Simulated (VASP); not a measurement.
**Al2GaN3: single point with PBE**

The system is Al2GaN3.

```
Al Ga N
1.0
     5.46853    0.00000    0.00000
    -2.73426    4.73588    0.00000
     0.00000    0.00000    5.10316
Al Ga N
4 2 6
Direct
  0.66880 0.00000 0.99726
  0.33120 0.33120 0.99726
  0.00000 0.66880 0.99726
  0.00000 0.00000 0.49864
  0.66667 0.33333 0.49852
  0.33333 0.66667 0.49852
  0.67553 0.00000 0.37155
  0.32447 0.32447 0.37155
  0.00000 0.67553 0.37155
  0.00000 0.00000 0.87386
  0.66667 0.33333 0.88702
  0.33333 0.66667 0.88702
```

| Item | Value |
| --- | --- |
| Program | VASP 6.6.1 |
| Task | single point |
| Functional | PBE |
| Potentials or basis | VASP PAW PBE potentials, release 64 (Al, Ga_d, N) |
| Cutoff | 600 eV |
| k mesh | 6 × 6 × 6 |
| Occupations | gaussian, width 0.02 eV |
| Spin | no spin polarisation |

* Pressure: -0.3 GPa
* Largest force: 0.023 eV/Å
* Band gap on the k mesh: 3.21 eV

Forces on the atoms (eV/Å):
```
Al   0.000  0.000  0.001
Al   0.000  0.000  0.001
Al   0.000  0.000  0.001
Al   0.000  0.000  0.002
Ga   0.000  0.000 -0.001
Ga   0.000  0.000 -0.001
N    0.020  0.000 -0.013
N   -0.010 -0.017 -0.013
N   -0.010  0.017 -0.013
N    0.000  0.000 -0.005
N    0.000  0.000  0.020
N    0.000  0.000  0.020
```

Stress tensor (GPa, compression positive):
```
-0.29  0.00  0.00
 0.00 -0.29  0.00
 0.00  0.00 -0.22
```

Levels at points of the mesh, in eV from the valence-band top:
| k point | band 31 | band 32 | band 33 | band 34 | band 35 | band 36 | band 37 | band 38 |
| --- | --- | --- | --- | --- | --- | --- | --- | --- |
| (0.00, 0.00, 0.00) | -0.87 | 0.00 | 0.00 | 0.00 | 3.21 | 5.13 | 5.13 | 5.71 |
| (0.50, 0.00, 0.00) | -0.82 | -0.69 | -0.66 | -0.59 | 5.33 | 5.86 | 5.88 | 6.12 |
| (0.00, 0.00, 0.50) | -0.67 | -0.67 | -0.22 | -0.22 | 5.17 | 5.84 | 6.74 | 7.13 |
| (0.50, 0.00, 0.50) | -1.36 | -1.34 | -1.21 | -1.17 | 4.77 | 5.18 | 6.00 | 6.29 |

Run time: 7.1 min on 1 thread of Oxide Virtual Turin-like Processor, on a shared host, peak memory 0.38 GiB.
